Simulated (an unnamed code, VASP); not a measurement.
**Be6S: VASP beside the unnamed code**

INCAR

```
PREC = Accurate
ENCUT = 600
EDIFF = 1E-6
ISMEAR = 0
SIGMA = 0.1
LREAL = F
LASPH = T
NELM = 80
ALGO = Normal
ISIF = 3
LWAVE = F
LCHARG = F
GGA = PE
IBRION = 2
NSW = 100
EDIFFG = -0.01
```

Contents of KPOINTS:

```
regular mesh
0
Gamma
  12 12 6
```

The input POSCAR:

```
Be6S
1.0
    3.9295590801      0.0000000000      0.0000000000
   -1.9647795401      3.4030979890      0.0000000000
    0.0000000000      0.0000000000      5.9024055282
Be S
6 1
Direct
    0.0000000000      0.0000000000      0.6595453931
    0.6353918222      0.6353918222      0.2949549482
    0.0000000000      0.3646081778      0.2949549482
    0.3646081778      0.0000000000      0.2949549482
    0.6666666667      0.3333333333      0.5842413792
    0.3333333333      0.6666666667      0.5842413792
    0.0000000000      0.0000000000      0.0471070039
```

Input for the unnamed code:

```yaml
crystal:
  lattice:
    - [3.9295590801, 0.0, 0.0]
    - [-1.9647795401, 3.403097989, 0.0]
    - [0.0, 0.0, 5.9024055282]
  atoms:
    - { symbol: Be, position: [0.0, 0.0, 0.6595453931] }
    - { symbol: Be, position: [0.6353918222, 0.6353918222, 0.2949549482] }
    - { symbol: Be, position: [0.0, 0.3646081778, 0.2949549482] }
    - { symbol: Be, position: [0.3646081778, 0.0, 0.2949549482] }
    - { symbol: Be, position: [0.6666666667, 0.3333333333, 0.5842413792] }
    - { symbol: Be, position: [0.3333333333, 0.6666666667, 0.5842413792] }
    - { symbol: S, position: [0.0, 0.0, 0.0471070039] }
basis:
  ecutwfc: 420
kpoints:
  mp_grid: { grid: [12, 12, 6] }
hamiltonian:
  xc: pbe
scf:
  occupations: { method: gaussian, width: 0.1 }
output:
  forces: true
  stress: true
  eigenvalues: true
relax:
  adjacent_minimum: "off"
  f_tol: 0.01
  max_steps: 80
  cell: { stress_tol: 0.05 }
```

Alike in both runs: task relaxation of cell and atoms; functional PBE; k mesh 12 × 12 × 6; occupations gaussian, width 0.1 eV; no spin polarisation.

|  | VASP | unnamed code |
| --- | --- | --- |
| version | VASP 6.6.1 | unnamed code |
| potentials or method | VASP PAW PBE potentials, release 64 (Be, S) | scalar-relativistic, plane waves, PAW |
| plane-wave cutoff (eV) | 600 | 420 |
| valence electrons in the cell | 18 | 18 |

The unnamed code gave:

| Quantity | Value |
| --- | --- |
| gap on the k mesh at the Fermi level, each at its own relaxed structure (eV) | none |
| relaxed volume (Å³/atom) | 11.23 |
| relaxed length of the cell vector where the two differ most in proportion (Å) | 5.861 |

Task: What did VASP give for the same quantities?

Result: gap on the k mesh at the Fermi level, each at its own relaxed structure (eV): none; relaxed volume (Å³/atom): 11.25; relaxed length of the cell vector where the two differ most in proportion (Å): 5.867.

A gap of «none» marks a metal or a gap that the smearing closes.

Time and hardware:

- unnamed code: 112 s of wall time on 1 thread of an Intel Xeon at 2.5 GHz (Skylake/Cascade Lake), started by `dft run input.yaml --threads 1 --pin off --max-ram 2560MiB --backend cpu --events-out ev --progress --plain --runs-dir out`.

Each run was timed once on a shared host, so it is rough. The unnamed code's time covers its whole relaxation, of 5 steps. The unnamed code was a development build.
